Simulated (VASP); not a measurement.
A run of VASP 6.6.1:

INCAR

```
PREC = Accurate
ENCUT = 520
EDIFF = 1E-6
ISMEAR = 0
SIGMA = 0.1
LREAL = False
LASPH = True
NELM = 80
ALGO = Normal
ISIF = 2
LWAVE = False
LCHARG = False
GGA = PE
NBANDS = 36
```

File KPOINTS:

```
regular mesh
0
Gamma
  6 6 2
```

Contents of POSCAR:

```
Ga3AsN2
1.0
    3.6134746900      0.0000000000      0.0000000000
   -1.8067373500      3.1293608800      0.0000000000
    0.0000000000      0.0000000000      8.8511692000
Ga As N
3 1 2
Direct
    0.0000000000      0.0000000000      0.0000000000
    0.6666666700      0.3333333300      0.6666666700
    0.3333333300      0.6666666700      0.3333333300
    0.6666666700      0.3333333300      0.4166666700
    0.0000000000      0.0000000000      0.7500000000
    0.3333333300      0.6666666700      0.0833333300
```

Potentials or basis: VASP PAW PBE potentials, release 64 (Ga_d, As, N).

Run with:

```sh
$ cat potpaw_PBE.64/Ga_d/POTCAR potpaw_PBE.64/As/POTCAR potpaw_PBE.64/N/POTCAR > POTCAR
$ mpirun -np 1 vasp_std > vasp.out
```

Hardware: 1 thread of Intel Xeon 8259CL, with other jobs on the host.

Problem. Estimate the wall time of this run.

Solution. It took 110 s on 1 thread of Intel Xeon 8259CL (shared host), peak memory 0.24 GiB. Counts: scf iterations 15, k points 14.
